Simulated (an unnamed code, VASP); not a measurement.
# Ba: VASP beside the unnamed code

The input INCAR:

```
PREC = Accurate
ENCUT = 520
EDIFF = 1E-6
ISMEAR = -1
SIGMA = 0.05
LREAL = F
LASPH = T
NELM = 80
ALGO = Normal
ISIF = 2
LWAVE = F
LCHARG = T
GGA = PS
LELF = T
LVHAR = T
NBANDS = 17
```

File KPOINTS:

```
Automatic mesh
0
Gamma
  9 9 9
```

File POSCAR:

```
Ba
1.0
    0.0000000000      2.7962178098      2.7962178098
    2.7962178098      0.0000000000      2.7962178098
    2.7962178098      2.7962178098      0.0000000000
Ba
2
Direct
   -0.1250000000     -0.1250000000     -0.1250000000
    0.1250000000      0.1250000000      0.1250000000
```

Input for the unnamed code:

```yaml
crystal:
  lattice:
    - [0.0, 2.7962178098, 2.7962178098]
    - [2.7962178098, 0.0, 2.7962178098]
    - [2.7962178098, 2.7962178098, 0.0]
  atoms:
    - { symbol: Ba, position: [-0.125, -0.125, -0.125] }
    - { symbol: Ba, position: [0.125, 0.125, 0.125] }
kpoints:
  mp_grid: { grid: [9, 9, 9] }
scf:
  occupations: { method: fermi_dirac, width: 0.05 }
hamiltonian:
  xc: pbesol
  pseudopotentials: { kind: all_electron, datasets: crystal }
output:
  forces: true
  stress: true
  eigenvalues: true
```

Change from the starting cell: volume scaled by 0.43, crystal datasets.

Alike in both runs: task single point; functional PBEsol; k mesh 9 × 9 × 9; occupations fermi-dirac, width 0.05 eV; no spin polarisation.

|  | VASP | unnamed code |
| --- | --- | --- |
| version | VASP 6.6.1 | unnamed code |
| potentials or method | VASP PAW PBE potentials, release 64 (Ba_sv), cutoff 520 eV | all-electron PAW with datasets made for the crystal, scalar-relativistic |

```csv
,VASP,unnamed code,unnamed code less VASP
pressure (GPa),148.2,122.2,-26.00
```

VASP's potentials were made for PBE, not for PBEsol. The pressures are high and differ by over a tenth, so treat them with care. The unnamed code ran all-electron here, and VASP with PAW potentials.

Spin-orbit coupling is off throughout. Noted on VASP's run: the cell as given lies far from equilibrium.

How long it took:

|  | VASP | unnamed code |
| --- | --- | --- |
| wall time | not given | 6.3 s |
| run on | 1 core | 1 thread |
| processor | Intel Xeon Platinum 8259CL (Skylake/Cascade Lake) | Arm Neoverse V1 |
| launch command | `mpirun -np 1 vasp_std > vasp.out` | `dft run input.yaml --threads 1 --pin off --max-ram 2048MiB --backend cpu --events-out ev --progress --plain --runs-dir out` |

Each time is that of a single run on a host shared with other jobs, which can slow it. A time includes anything else that the run computed. The unnamed code was a development build.
